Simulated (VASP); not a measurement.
# BP (F-43m) in VASP: single point with PBE-based global hybrid with 15 % exact exchange

Aim: the single point of BP with PBE-based global hybrid with 15 % exact exchange.

Everything below comes from runs of VASP 6.6.1. Logs are shortened: lines on timing, memory, paths and dates and some standing lists are left out, and cuts for length are marked.

### Step 1. The cell of the first run

It takes space group F-43m (No. 216, cubic). Conventional cell: a = 4.538 Å, b = 4.538 Å, c = 4.538 Å, α = 90.00°, β = 90.00°, γ = 90.00°. B (site symmetry -43m) has 4 P at 1.97 Å within 2.6 Å. P (site symmetry -43m) has 4 B at 1.97 Å within 2.6 Å.

### Step 2. Single point, PBE-based global hybrid with 15 % exact exchange

Input file POSCAR:

```
BP
1.0
    3.2088510000      0.0000000000      0.0000000000
    1.6044255000      2.7789464830      0.0000000000
    1.6044255000      0.9263154943      2.6200158702
B P
1 1
Direct
    0.0000000000      0.0000000000      0.0000000000
    0.2500000000      0.2500000000      0.2500000000
```

Input file INCAR.step1:

```
SYSTEM = BP
  PREC = Accurate
  ENCUT = 420
  EDIFF = 1E-5
  ISMEAR = 0
  SIGMA = 0.01
  LREAL = .FALSE.
  LASPH = .TRUE.
  NELM = 120
  ALGO = Normal
  ISIF = 2
  LWAVE = .TRUE.
  LCHARG = .FALSE.
  NBANDS = 11
  GGA = PE
  GGA_COMPAT = .FALSE.
```

Input file INCAR.step2:

```
SYSTEM = BP
  PREC = Accurate
  ENCUT = 420
  EDIFF = 1E-6
  ISMEAR = 0
  SIGMA = 0.01
  LREAL = .FALSE.
  LASPH = .TRUE.
  NELM = 120
  ALGO = Normal
  ISIF = 2
  LWAVE = .FALSE.
  LCHARG = .FALSE.
  GGA = PE
  LHFCALC = .TRUE.
  AEXX = 0.15
  PRECFOCK = Normal
  NBANDS = 11
  ISTART = 1
  GGA_COMPAT = .FALSE.
```

Input file KPOINTS:

```
regular mesh
0
G
  4 4 4
  0 0 0
```

Potentials or basis: VASP PAW PBE potentials, release 64 (B, P).

The run is started by

```
> cat potpaw_PBE.64/B/POTCAR potpaw_PBE.64/P/POTCAR > POTCAR
> cp INCAR.step1 INCAR
> mpirun -np 1 vasp_std > vasp.out
> cp INCAR.step2 INCAR
> mpirun -np 1 vasp_std > vasp.out
```

OUTCAR:

```text
SYSTEM = BP
   PREC = Accurate
   ENCUT = 420
   EDIFF = 1E-6
   ISMEAR = 0
   LREAL = .FALSE.
   LASPH = .TRUE.
   NELM = 120
   ISIF = 2
   GGA = PE
   LHFCALC = .TRUE.
   AEXX = 0.15
   PRECFOCK = Normal
   ISTART = 1

 ion  position               nearest neighbor table
   1  0.000  0.000  0.000-   2 1.97   2 1.97   2 1.97   2 1.97
   2  0.250  0.250  0.250-   1 1.97   1 1.97   1 1.97   1 1.97

  LATTYP: Found a face centered cubic cell.
 ALAT       =     4.5380006039

  Lattice vectors:

 A1 = (   3.2088510000,   0.0000000000,   0.0000000000)
 A2 = (   1.6044255000,   2.7789464830,   0.0000000000)
 A3 = (   1.6044255000,   0.9263154943,   2.6200158702)

Analysis of symmetry for initial positions (statically):
=====================================================================
 Subroutine PRICEL returns:
 Original cell was already a primitive cell.

 Routine SETGRP: Setting up the symmetry group for a
 face centered cubic supercell.

 Subroutine GETGRP returns: Found 24 space group operations
 (whereof 24 operations were pure point group operations)
 out of a pool of 48 trial point group operations.

The static configuration has the point symmetry T_d .

Analysis of symmetry for dynamics (positions and initial velocities):
=====================================================================
 Subroutine PRICEL returns:
 Original cell was already a primitive cell.

 Routine SETGRP: Setting up the symmetry group for a
 face centered cubic supercell.

 Subroutine GETGRP returns: Found 24 space group operations
 (whereof 24 operations were pure point group operations)
 out of a pool of 48 trial point group operations.

The dynamic configuration has the point symmetry T_d .

 Subroutine INISYM returns: Found 24 space group operations
 (whereof 24 operations are pure point group operations),
 and found     1 'primitive' translations

----------------------------------------------------------------------------------------

                                     Primitive cell

  volume of cell :      23.3633

  direct lattice vectors                    reciprocal lattice vectors
     3.208851000  0.000000000  0.000000000     0.311638029 -0.179924300 -0.127225692
     1.604425500  2.778946483  0.000000000     0.000000000  0.359848600 -0.127225692
     1.604425500  0.926315494  2.620015870     0.000000000  0.000000000  0.381677077

  length of vectors
     3.208851000  3.208851000  3.208851000     0.381677077  0.381677077  0.381677077

  position of ions in fractional coordinates (direct lattice)
     0.000000000  0.000000000  0.000000000
     0.250000000  0.250000000  0.250000000

  ion indices of the primitive-cell ions
   primitive index   ion index
                 1           1
                 2           2

----------------------------------------------------------------------------------------

 KPOINTS: regular mesh

Automatic generation of k-mesh.
 Grid dimensions read from file:
 generate k-points for:    4    4    4

 Generating k-lattice:

  Cartesian coordinates                     Fractional coordinates (reciprocal lattice)
     0.077909507 -0.044981075 -0.031806423     0.250000000 -0.000000000  0.000000000
     0.000000000  0.089962150 -0.031806423     0.000000000  0.250000000  0.000000000
     0.000000000  0.000000000  0.095419269     0.000000000  0.000000000  0.250000000

  Length of vectors
     0.095419269  0.095419269  0.095419269

  Shift w.r.t. Gamma in fractional coordinates (k-lattice)
     0.000000000  0.000000000  0.000000000

 Subroutine IBZKPT returns following result:
 ===========================================

 Found      8 irreducible k-points:

 Following reciprocal coordinates:
            Coordinates               Weight
  0.000000  0.000000  0.000000      1.000000
  0.250000  0.000000  0.000000      8.000000
  0.500000  0.000000  0.000000      4.000000
  0.250000  0.250000  0.000000      6.000000
  0.500000  0.250000  0.000000     24.000000
 -0.250000  0.250000 -0.000000     12.000000
  0.500000  0.500000  0.000000      3.000000
 -0.250000  0.500000  0.250000      6.000000
   k-points           NKPTS =      8   k-points in BZ     NKDIM =     64   number of bands    NBANDS=     11
   number of dos      NEDOS =    301   number of ions     NIONS =      2
   total plane-waves  NPLWV =  13824
   dimension x,y,z NGX =    24 NGY =   24 NGZ =   24
   dimension x,y,z NGXF=    48 NGYF=   48 NGZF=   48
   ions per type =               1   1
   NGX,Y,Z   is equivalent  to a cutoff of  12.43, 12.43, 12.43 a.u.
   NGXF,Y,Z  is equivalent  to a cutoff of  24.87, 24.87, 24.87 a.u.
 SYSTEM =  BP
   PREC   = accura    normal or accurate (medium, high low for compatibility)
   ISTART =      1    job   : 0-new  1-cont  2-samecut
   ICHARG =      0    charge: 1-file 2-atom 10-const
   ISPIN  =      1    spin polarized calculation?
   LNONCOLLINEAR =      F non collinear calculations
   LSORBIT =      F    spin-orbit coupling
   LASPH  =      T    aspherical Exc in radial PAW
   ENCUT  =  420.0 eV  30.87 Ry    5.56 a.u.   5.36  5.36  5.36*2*pi/ulx,y,z
   NELM   =    120;   NELMIN=  2; NELMDL=  0     # of ELM steps
   EDIFF  = 0.1E-05   stopping-criterion for ELM
   LREAL  =      F    real-space projection
   EDIFFG = 0.1E-04   stopping-criterion for IOM
   NSW    =      0    number of steps for IOM
   IBRION =     -1    ionic relax: 0-MD 1-quasi-New 2-CG
   NFREE  =      0    steps in history (QN), initial steepest desc. (CG)
   ISIF   =      2    stress and relaxation
   ISYM   =      3    0-nonsym 1-usesym 2-fastsym
   POTIM  = 0.5000    time-step for ionic-motion
   TEBEG  =    0.0;   TEEND  =   0.0 temperature during run
   PSTRESS=    0.0 pullay stress
   NELECT =       8.0000    total number of electrons
   NUPDOWN=      -1.0000    fix difference up-down
   EMIN   =  10.00;   EMAX   =-10.00  energy-range for DOS
   EFERMI =   0.00;   METHOD = LEGACY
   ISMEAR =     0;   SIGMA  =   0.01  broadening in eV -4-tet -1-fermi 0-gaus
   EFERMI_NEDOS =   21; number of points for ismear=-14 and -15
   IALGO  =     38    algorithm
   IMIX   =      1    mixing-type and parameters
     AMIX     =   0.40;   BMIX     =  1.00
     AMIX_MAG =   1.60;   BMIX_MAG =  1.00
  volume/ion in A,a.u.               =      11.68        78.83
  Fermi-wavevector in a.u.,A,eV,Ry     =   1.145320  2.164341 17.847558  1.311758
  Thomas-Fermi vector in A             =   2.282009
   LORBIT       =      0    0 simple, 1 ext, 2 COOP (PROOUT), +10 PAW based schemes
   GGA     = PE    functional components
   LHFCALC =     T    Hartree Fock is set to
   PRECFOCK=normal    Normal, Fast or Accurate (Low or Medium for compatibility)
   ENCUT4O =  -1.0   cutoff for four orbital integrals eV
   NKREDX  =     1    reduce k-point grid by
   NKREDY  =     1    reduce k-point grid by
   NKREDZ  =     1    reduce k-point grid by
   AEXX    =    0.1500 exact exchange contribution
   HFSCREEN=    0.0000 screening length (either q_TF or 0.3 A-1)
   HFSCREENC=   0.0000 screening length for correlation (either q_TF or 0.3 A-1)
   ENCUTFOCK=  -1.0 apply spherical cutoff to Coloumb kernel
   IVDW    =     0    specifies the selected vdW correction
   LEPSILON=     F    determine dielectric tensor
   LRPA    =     F    only Hartree local field effects (RPA)
 non-spin polarized calculation
 Gauss-broadening in eV      SIGMA  =   0.01
  energy-cutoff  :      420.00
  volume of cell :       23.36
 maximum number of plane-waves:       465
 NGX is ok and might be reduce to    24

 number of electron       8.0000000 magnetization

 Free energy of the ion-electron system (eV)
  ---------------------------------------------------
  ext. energy  EPLUGINS =         0.00000000
  ---------------------------------------------------
  free energy    TOTEN  =       -14.49343902 eV

  energy without entropy =      -14.49343902  energy(sigma->0) =      -14.49343902

 E-fermi :   7.0298     XC(G=0):  -9.5117

 val. band max:        6.9609895959   @ k =   0.0000   0.0000   0.0000
 cond. band min:       9.2044307048   @ k =   0.5000   0.5000   0.0000
 fundamental gap:      2.2434411089
 Fermi energy:         7.0297945394

 k-point     1 :       0.0000    0.0000    0.0000
  band No.  band energies     occupation
      1      -9.4993      2.00000
      2       6.9610      2.00000
      3       6.9610      2.00000
      4       6.9610      2.00000
      5      11.3919      0.00000
      6      11.3919      0.00000
      7      11.3919      0.00000
      8      15.6239      0.00000
      9      19.6044      0.00000
     10      20.3530      0.00000
     11      20.3530      0.00000

 k-point     2 :       0.2500    0.0000    0.0000
  band No.  band energies     occupation
      1      -8.3274      2.00000
      2       1.8241      2.00000
      3       5.7860      2.00000
      4       5.7860      2.00000
      5      12.0252      0.00000
      6      12.8184      0.00000
      7      12.8184      0.00000
      8      17.8985      0.00000
      9      19.1353      0.00000
     10      19.1353      0.00000
     11      21.2094      0.00000

 k-point     3 :       0.5000    0.0000    0.0000
  band No.  band energies     occupation
      1      -5.9681      2.00000
      2      -2.6680      2.00000
      3       5.0909      2.00000
      4       5.0909      2.00000
      5      11.8062      0.00000
      6      12.7498      0.00000
      7      12.7498      0.00000
      8      18.3103      0.00000
      9      23.0087      0.00000
     10      23.0087      0.00000
     11      23.1472      0.00000
[... 43 lines left out ...]
 k-point     7 :       0.5000    0.5000    0.0000
  band No.  band energies     occupation
      1      -4.3183      2.00000
      2      -2.2261      2.00000
      3       2.5850      2.00000
      4       2.5850      2.00000
      5       9.2044      0.00000
      6       9.5434      0.00000
      7      20.5990      0.00000
      8      20.5990      0.00000
      9      23.7311      0.00000
     10      25.1925      0.00000
     11      26.3880      0.00000

 k-point     8 :      -0.2500    0.5000    0.2500
  band No.  band energies     occupation
      1      -4.0273      2.00000
      2      -1.6750      2.00000
      3       0.9658      2.00000
      4       1.1826      2.00000
      5      13.3749      0.00000
      6      14.8015      0.00000
      7      15.4609      0.00000
      8      15.6589      0.00000
      9      21.2822      0.00000
     10      24.6959      0.00000
     11      24.8456      0.00000

------------------------ aborting loop because EDIFF is reached ----------------------------------------

  FORCE on cell =-STRESS in cart. coord.  units (eV):
  Direction    XX          YY          ZZ          XY          YZ          ZX
  --------------------------------------------------------------------------------------
  -------------------------------------------------------------------------------------
  Total        0.0032470      0.0032470      0.0032470     -0.0000000     -0.0000000     -0.0000000
  in kB        0.2226716      0.2226716      0.2226716     -0.0000000     -0.0000000     -0.0000000
  external PRESSURE =       0.2226716 kB  Pullay stress =       0.0000000 kB

 VOLUME and BASIS-vectors are now :
 -----------------------------------------------------------------------------
  energy-cutoff  :      420.00
  volume of cell :       23.36
      direct lattice vectors                 reciprocal lattice vectors
     3.208851000  0.000000000  0.000000000     0.311638029 -0.179924300 -0.127225692
     1.604425500  2.778946483  0.000000000     0.000000000  0.359848600 -0.127225692
     1.604425500  0.926315494  2.620015870     0.000000000  0.000000000  0.381677077

 POSITION                                       TOTAL-FORCE (eV/Angst)
 -----------------------------------------------------------------------------------
      0.00000      0.00000      0.00000         0.000000      0.000000      0.000000
      1.60443      0.92632      0.65500        -0.000000     -0.000000      0.000000
 -----------------------------------------------------------------------------------
    total drift:                                0.000000     -0.000000     -0.000000

  FREE ENERGIE OF THE ION-ELECTRON SYSTEM (eV)
  ---------------------------------------------------
  free  energy   TOTEN  =       -14.4934390212 eV

  energy  without entropy=      -14.4934390212  energy(sigma->0) =      -14.49343902
```

It took 62 s on 1 thread of Intel Xeon 8481C, shared host; peak memory 0.13 GiB.

Results:

| Property | Result |
| --- | --- |
| Free energy | -14.4934 eV |
| Pressure | 0.0 GPa |
| Band gap on the k mesh | 2.24 eV (least direct gap 4.43 eV) |

Levels at points of the mesh, in eV from the valence-band top:
```
           k point  band 1  band 2  band 3  band 4  band 5  band 6  band 7  band 8  band 9
(0.00, 0.00, 0.00)  -16.46    0.00    0.00    0.00    4.43    4.43    4.43    8.66   12.64
(0.50, 0.00, 0.00)  -12.93   -9.63   -1.87   -1.87    4.85    5.79    5.79   11.35   16.05
(0.50, 0.50, 0.00)  -11.28   -9.19   -4.38   -4.38    2.24    2.58   13.64   13.64   16.77
```

Caveat: the k points lie up to 0.60 Å⁻¹ apart; the PAW data sets were made with another functional, which shifts forces and pressure a little.
